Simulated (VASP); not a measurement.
Input of a VASP 6.6.1 run:

INCAR

```
ALGO = Normal
EDIFF = 1E-6
ENCUT = 520
ISIF = 2
ISMEAR = 0
LASPH = T
LCHARG = F
LREAL = F
LWAVE = F
NBANDS = 28
NELM = 60
PREC = Accurate
SIGMA = 0.05
```

File KPOINTS:

```
k-points
0
Gamma
  4 4 4
```

POSCAR

```
KCaCl3
1.0
    5.8250048400      0.0000000000      0.0000000000
    0.0000000000      5.8250048400      0.0000000000
    0.0000000000      0.0000000000      5.8250048400
K Ca Cl
1 1 3
Direct
    0.0000000000      0.0000000000      0.0000000000
    0.5000000000      0.5000000000      0.5000000000
    0.0000000000      0.5000000000      0.5000000000
    0.5000000000      0.0000000000      0.5000000000
    0.5000000000      0.5000000000      0.0000000000
```

Potentials or basis: VASP PAW LDA potentials, release 64 (K_sv, Ca_sv, Cl).

The run is started by

```bash
$ cat potpaw_LDA.64/K_sv/POTCAR potpaw_LDA.64/Ca_sv/POTCAR potpaw_LDA.64/Cl/POTCAR > POTCAR
$ mpirun -np 1 vasp_std > vasp.out
```

Q: What does it give for the band gap on the k mesh?

A: 3.89 eV (least direct gap 4.15 eV).

Q: Predict the pressure.

A: -4.9 GPa.

Caveat: the cell differs from its parent crystal (strain +0.080 along x and y, +0.080 along z); the cell stands under tension. A k mesh can miss the band edges.

Cost: the LDA single point behind this (5 atoms in its input) took 54 s of wall time on one MPI rank of Intel Xeon 8481C. The host was shared with other jobs, which can slow a run.
